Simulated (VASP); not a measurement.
# CoPdO2 (R-3m) in VASP: relaxation of the atoms with PBE

Aim: the relaxation of the atoms of CoPdO2 with PBE.

All numbers are computed with VASP 6.6.1; they aren't measurements. Logs are shortened: lines on timing, memory, paths and dates and some standing lists are left out, and cuts for length are marked.

**1. The cell of the first run**

The structure is trigonal, space group R-3m (No. 166). Conventional cell: a = 2.831 Å, b = 2.831 Å, c = 17.746 Å, α = 90.00°, β = 90.00°, γ = 120.00°. Co (site symmetry -3m) has 6 O at 1.90 Å within 2.5 Å. Pd (site symmetry -3m) has 2 O at 2.00 Å within 2.6 Å. Within 2.6 Å of O (site symmetry 3m) lie 3 Co at 1.90 Å and 1 Pd at 2.00 Å and 3 O at 2.52 Å.

**2. Relaxation of the atoms, PBE**

INCAR

```
SYSTEM = CoPdO2
ALGO = Normal
EDIFF = 1E-6
EDIFFG = -0.002
ENCUT = 520
GGA = PE
IBRION = 2
ISIF = 2
ISMEAR = 1
LASPH = .True.
LCHARG = .False.
LREAL = .False.
LWAVE = .False.
NELM = 80
NSW = 80
PREC = Accurate
SIGMA = 0.2
```

KPOINTS

```
k-points
0
Gamma
  8 8 8
  0 0 0
```

POSCAR

```
CoPdO2
1.0
    1.4153000000      0.8171238360      5.9153333333
   -1.4153000000      0.8171238360      5.9153333333
    0.0000000000     -1.6342476720      5.9153333333
Co Pd O
1 1 2
Direct
    0.5000000000      0.5000000000      0.5000000000
    0.0000000000      0.0000000000      0.0000000000
    0.8875240000      0.8875240000      0.8875240000
    0.1124760000      0.1124760000      0.1124760000
```

Potentials or basis: VASP PAW PBE potentials, release 64 (Co, Pd, O).

Run with:

```bash
> cat potpaw_PBE.64/Co/POTCAR potpaw_PBE.64/Pd/POTCAR potpaw_PBE.64/O/POTCAR > POTCAR
> mpirun -np 1 vasp_std > vasp.out
```

OUTCAR:

```text
SYSTEM = CoPdO2
   EDIFF = 1E-6
   EDIFFG = -0.002
   ENCUT = 520
   GGA = PE
   IBRION = 2
   ISIF = 2
   ISMEAR = 1
   LASPH = .True.
   LREAL = .False.
   NELM = 80
   NSW = 80
   PREC = Accurate

 ion  position               nearest neighbor table
   1  0.500  0.500  0.500-   4 1.90   4 1.90   3 1.90   3 1.90   4 1.90   3 1.90
   2  0.000  0.000  0.000-   3 2.00   4 2.00
   3  0.888  0.888  0.888-   1 1.90   1 1.90   1 1.90   2 2.00
   4  0.112  0.112  0.112-   1 1.90   1 1.90   1 1.90   2 2.00

  LATTYP: Found a trigonal (rhomboedric) cell.
 ALAT       =     6.1369319613
 COS(alpha) =     0.8936287183

  Lattice vectors:

 A1 = (   1.4153000000,   0.8171238360,   5.9153333333)
 A2 = (  -1.4153000000,   0.8171238360,   5.9153333333)
 A3 = (   0.0000000000,  -1.6342476720,   5.9153333333)

Analysis of symmetry for initial positions (statically):
=====================================================================
 Subroutine PRICEL returns:
 Original cell was already a primitive cell.

 Routine SETGRP: Setting up the symmetry group for a
 trigonal (rhombohedral) supercell.

 Subroutine GETGRP returns: Found 12 space group operations
 (whereof 12 operations were pure point group operations)
 out of a pool of 12 trial point group operations.

The static configuration has the point symmetry D_3d.

Analysis of symmetry for dynamics (positions and initial velocities):
=====================================================================
 Subroutine PRICEL returns:
 Original cell was already a primitive cell.

 Routine SETGRP: Setting up the symmetry group for a
 trigonal (rhombohedral) supercell.

 Subroutine GETGRP returns: Found 12 space group operations
 (whereof 12 operations were pure point group operations)
 out of a pool of 12 trial point group operations.

The dynamic configuration has the point symmetry D_3d.

 Subroutine INISYM returns: Found 12 space group operations
 (whereof 12 operations are pure point group operations),
 and found     1 'primitive' translations

----------------------------------------------------------------------------------------

                                     Primitive cell

  volume of cell :      41.0456

  direct lattice vectors                    reciprocal lattice vectors
     1.415300000  0.817123836  5.915333333     0.353281990  0.203967452  0.056350727
    -1.415300000  0.817123836  5.915333333    -0.353281990  0.203967452  0.056350727
     0.000000000 -1.634247672  5.915333333     0.000000000 -0.407934904  0.056350727

  length of vectors
     6.136931961  6.136931961  6.136931961     0.411808560  0.411808560  0.411808560

  position of ions in fractional coordinates (direct lattice)
     0.500000000  0.500000000  0.500000000
     0.000000000  0.000000000  0.000000000
     0.887524000  0.887524000  0.887524000
     0.112476000  0.112476000  0.112476000

  ion indices of the primitive-cell ions
   primitive index   ion index
                 1           1
                 2           2
                 3           3
                 4           4

----------------------------------------------------------------------------------------

 KPOINTS: k-points

Automatic generation of k-mesh.
 Grid dimensions read from file:
 generate k-points for:    8    8    8

 Generating k-lattice:

  Cartesian coordinates                     Fractional coordinates (reciprocal lattice)
     0.044160249  0.025495931  0.007043841     0.125000000  0.000000000  0.000000000
    -0.044160249  0.025495931  0.007043841     0.000000000  0.125000000  0.000000000
     0.000000000 -0.050991863  0.007043841     0.000000000  0.000000000  0.125000000

  Length of vectors
     0.051476070  0.051476070  0.051476070

  Shift w.r.t. Gamma in fractional coordinates (k-lattice)
     0.000000000  0.000000000  0.000000000

 Subroutine IBZKPT returns following result:
 ===========================================

 Found     65 irreducible k-points:

 Following reciprocal coordinates:
            Coordinates               Weight
  0.000000  0.000000  0.000000      1.000000
  0.125000 -0.000000  0.000000      6.000000
  0.250000 -0.000000  0.000000      6.000000
  0.375000  0.000000  0.000000      6.000000
  0.500000 -0.000000  0.000000      3.000000
  0.125000  0.125000  0.000000      6.000000
[... 16 lines left out ...]
  0.250000  0.125000  0.125000      6.000000
  0.375000  0.125000  0.125000      6.000000
 [... further k-points ...]
   k-points           NKPTS =     65   k-points in BZ     NKDIM =     65   number of bands    NBANDS=     19
   number of dos      NEDOS =    301   number of ions     NIONS =      4
   total plane-waves  NPLWV = 110592
   dimension x,y,z NGX =    48 NGY =   48 NGZ =   48
   dimension x,y,z NGXF=    96 NGYF=   96 NGZF=   96
   ions per type =               1   1   2
   NGX,Y,Z   is equivalent  to a cutoff of  13.00, 13.00, 13.00 a.u.
   NGXF,Y,Z  is equivalent  to a cutoff of  26.01, 26.01, 26.01 a.u.
 SYSTEM =  CoPdO2
   PREC   = accura    normal or accurate (medium, high low for compatibility)
   ISTART =      0    job   : 0-new  1-cont  2-samecut
   ICHARG =      2    charge: 1-file 2-atom 10-const
   ISPIN  =      1    spin polarized calculation?
   LNONCOLLINEAR =      F non collinear calculations
   LSORBIT =      F    spin-orbit coupling
   LASPH  =      T    aspherical Exc in radial PAW
   ENCUT  =  520.0 eV  38.22 Ry    6.18 a.u.  11.41 11.41 11.41*2*pi/ulx,y,z
   NELM   =     80;   NELMIN=  2; NELMDL= -5     # of ELM steps
   EDIFF  = 0.1E-05   stopping-criterion for ELM
   LREAL  =      F    real-space projection
   EDIFFG = -.2E-02   stopping-criterion for IOM
   NSW    =     80    number of steps for IOM
   IBRION =      2    ionic relax: 0-MD 1-quasi-New 2-CG
   NFREE  =      1    steps in history (QN), initial steepest desc. (CG)
   ISIF   =      2    stress and relaxation
   ISYM   =      2    0-nonsym 1-usesym 2-fastsym
   POTIM  = 0.5000    time-step for ionic-motion
   TEBEG  =    0.0;   TEEND  =   0.0 temperature during run
   PSTRESS=    0.0 pullay stress
   NELECT =      31.0000    total number of electrons
   NUPDOWN=      -1.0000    fix difference up-down
   EMIN   =  10.00;   EMAX   =-10.00  energy-range for DOS
   EFERMI =   0.00;   METHOD = LEGACY
   ISMEAR =     1;   SIGMA  =   0.20  broadening in eV -4-tet -1-fermi 0-gaus
   EFERMI_NEDOS =   21; number of points for ismear=-14 and -15
   IALGO  =     38    algorithm
   IMIX   =      4    mixing-type and parameters
     AMIX     =   0.40;   BMIX     =  1.00
     AMIX_MAG =   1.60;   BMIX_MAG =  1.00
  volume/ion in A,a.u.               =      10.26        69.25
  Fermi-wavevector in a.u.,A,eV,Ry     =   1.490870  2.817336 30.241579  2.222693
  Thomas-Fermi vector in A             =   2.603597
   LORBIT       =      0    0 simple, 1 ext, 2 COOP (PROOUT), +10 PAW based schemes
   GGA     = PE    functional components
   LHFCALC =     F    Hartree Fock is set to
   AEXX    =    0.0000 exact exchange contribution
   IVDW    =     0    specifies the selected vdW correction
   LEPSILON=     F    determine dielectric tensor
   LRPA    =     F    only Hartree local field effects (RPA)
 conjugate gradient relaxation of ions
 non-spin polarized calculation
 Methfessel and Paxton  Order N= 1 SIGMA  =   0.20
  energy-cutoff  :      520.00
  volume of cell :       41.05
 maximum number of plane-waves:      1122
 NGX is ok and might be reduce to    48
   NGX = 23   NGY = 23   NGZ = 23

--------------------------------------- Ionic step        1  -------------------------------------------

 number of electron      31.0000003 magnetization

 Free energy of the ion-electron system (eV)
  ---------------------------------------------------
  ext. energy  EPLUGINS =         0.00000000
  ---------------------------------------------------
  free energy    TOTEN  =       -25.54934674 eV

  energy without entropy =      -25.54228796  energy(sigma->0) =      -25.54699381

------------------------ aborting loop because EDIFF is reached ----------------------------------------

  FORCE on cell =-STRESS in cart. coord.  units (eV):
  Direction    XX          YY          ZZ          XY          YZ          ZX
  --------------------------------------------------------------------------------------
  -------------------------------------------------------------------------------------
  Total        1.5088324      1.5088324      1.5464006      0.0000000      0.0000000      0.0000000
  in kB       58.8958547     58.8958547     60.3622947      0.0000000      0.0000000      0.0000000
  external PRESSURE =      59.3846681 kB  Pullay stress =       0.0000000 kB
[... 99 lines left out ...]
  energy  without entropy=      -25.5423775029  energy(sigma->0) =      -25.54703646

--------------------------------------- Ionic step        4  -------------------------------------------

 number of electron      31.0000003 magnetization

 Free energy of the ion-electron system (eV)
  ---------------------------------------------------
  ext. energy  EPLUGINS =         0.00000000
  ---------------------------------------------------
  free energy    TOTEN  =       -25.54936614 eV

  energy without entropy =      -25.54238581  energy(sigma->0) =      -25.54703936

 E-fermi :   7.7400     XC(G=0): -12.4896

 val. band max:        7.7157817272   @ k =  -0.3750  -0.3750   0.2500
 cond. band min:       8.0907545151   @ k =   0.5000   0.5000   0.0000
 fundamental gap:      0.3749727879
 Fermi energy:         7.7399574399

 k-point     1 :       0.0000    0.0000    0.0000
  band No.  band energies     occupation
      1     -13.1193      2.00000
      2     -11.2132      2.00000
      3      -0.7024      2.00000
      4       1.7905      2.00000
      5       1.7905      2.00000
      6       2.7951      2.00000
[... 11 lines left out ...]
     18      10.0228     -0.00000
     19      10.9086     -0.00000
[... 489 lines left out ...]
      3       0.1961      2.00000
      4       0.8819      2.00000
      5       2.1631      2.00000
      6       2.3221      2.00000
[... 11 lines left out ...]
     18       9.5513     -0.00000
     19      11.5629     -0.00000

 [... further k-points ...]

------------------------ aborting loop because EDIFF is reached ----------------------------------------

  FORCE on cell =-STRESS in cart. coord.  units (eV):
  Direction    XX          YY          ZZ          XY          YZ          ZX
  --------------------------------------------------------------------------------------
  -------------------------------------------------------------------------------------
  Total        1.4719831      1.4719831      1.5305240     -0.0000000      0.0000000      0.0000000
  in kB       57.4574746     57.4574746     59.7425671     -0.0000000      0.0000000      0.0000000
  external PRESSURE =      58.2191721 kB  Pullay stress =       0.0000000 kB
[... 19 lines left out ...]
  FREE ENERGIE OF THE ION-ELECTRON SYSTEM (eV)
  ---------------------------------------------------
  free  energy   TOTEN  =       -25.5493661416 eV

  energy  without entropy=      -25.5423858067  energy(sigma->0) =      -25.54703936

 reached required accuracy - stopping structural energy minimisation
```

Run time: 4 min. Hardware: 1 thread of Intel Xeon Platinum 8488C (Sapphire Rapids), shared host; peak memory 0.37 GiB.

Results:

```yaml
Free_energy: -25.5494 eV
Energy_gained_by_relaxing: 0.0 meV/atom
Ionic_steps: 4
Pressure_after_relaxing: 5.8 GPa
Band_gap_on_the_k_mesh: zero (an odd number of electrons rules out a gap without spin polarisation)
```

Stress tensor (GPa, compression positive):
```
5.75 0.00 0.00
0.00 5.75 0.00
0.00 0.00 5.97
```

Final structure:
```
Co Pd O
1.0
     1.41530    0.81712    5.91533
    -1.41530    0.81712    5.91533
     0.00000   -1.63425    5.91533
Co Pd O
1 1 2
Direct
  0.50000 0.50000 0.50000
  0.00000 0.00000 0.00000
  0.88757 0.88757 0.88757
  0.11243 0.11243 0.11243
```

Levels at points of the mesh, in eV from the Fermi level:
```tsv
k point	band 12	band 13	band 14	band 15	band 16	band 17	band 18	band 19
(0.00, 0.00, 0.00)	-1.55	-1.55	-1.30	-1.30	-0.85	2.28	2.28	3.17
(0.50, 0.00, 0.00)	-1.17	-0.85	-0.59	-0.17	1.00	1.53	1.86	3.68
(0.50, 0.50, 0.00)	-1.41	-0.85	-0.64	-0.17	0.35	2.17	2.29	3.70
(0.50, 0.50, 0.50)	-1.44	-1.44	-0.60	-0.60	-0.37	1.98	1.98	4.35
```

Caveat: an odd number of electrons without spin polarisation forces a metal; a magnetic or distorted state may lie lower; the run has no spin polarisation; semilocal functionals often make such compounds metallic where correlation or magnetic order opens a gap, which also shifts bond lengths. Spin polarisation is off, so any magnetic state and its effect on volume and gap are missing.

The gap in the log of VASP goes by the Fermi energy; the results here count the filled bands.